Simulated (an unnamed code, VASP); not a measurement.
## Two plane-wave programs on Ni

INCAR

```
SYSTEM = Ni
PREC = Accurate
ENCUT = 600
EDIFF = 1E-6
ISMEAR = 0
SIGMA = 0.05
LREAL = .FALSE.
LASPH = .TRUE.
NELM = 200
ALGO = Normal
ISIF = 2
LWAVE = .FALSE.
LCHARG = .FALSE.
MAGMOM = 0 0 0.65
LORBIT = 11
LSORBIT = .TRUE.
GGA_COMPAT = .FALSE.
LORBMOM = .TRUE.
LMAXMIX = 4
GGA = PE
NBANDS = 21
```

File KPOINTS:

```
Automatic mesh
0
G
  20 20 20
  0 0 0
```

POSCAR

```
Ni
1.0
   -1.4001771156      1.4001771156      1.4001771156
    1.4001771156     -1.4001771156      1.4001771156
    1.4001771156      1.4001771156     -1.4001771156
Ni
1
Direct
    0.0000000000      0.0000000000      0.0000000000
```

Input for the unnamed code:

```yaml
crystal:
  lattice:
    - [-1.4001771156, 1.4001771156, 1.4001771156]
    - [1.4001771156, -1.4001771156, 1.4001771156]
    - [1.4001771156, 1.4001771156, -1.4001771156]
  atoms:
    - { symbol: Ni, position: [0.0, 0.0, 0.0], spin: 0.65, spin_axis: [0.0, 0.0, 1.0] }
basis:
  ecutwfc: 420
  ecutrho_ratio: 4
kpoints:
  mp_grid: { grid: [20, 20, 20] }
hamiltonian:
  xc: pbe
scf:
  occupations: { method: gaussian, width: 0.05 }
output:
  forces: true
  stress: true
  eigenvalues: true
  populations: true
magnetization:
  noncollinear: true
  spin_orbit: true
```

Alike in both runs: task single point; functional PBE; k mesh 20 × 20 × 20; occupations gaussian, width 0.05 eV; non-collinear spin, spin-orbit coupling.

|  | VASP | unnamed code |
| --- | --- | --- |
| version | VASP 6.6.1 | unnamed code |
| potentials or method | VASP PAW PBE potentials, release 64 (Ni) | plane waves, PAW |
| plane-wave cutoff (eV) | 600 | 420 |
| valence electrons in the cell | 10 | 18 |

|  | VASP | unnamed code | unnamed code less VASP |
| --- | --- | --- | --- |
| pressure (GPa) | 0.1 | 0.2 | +0.17 |
| net moment per atom (μB) | 0.57 | 0.58 | +0.005 |

VASP's potentials hold 10 valence electrons a cell and the unnamed code's 18, so a difference there can come from the potentials and not from the codes. The unnamed code's warnings: stress scf threshold loose.
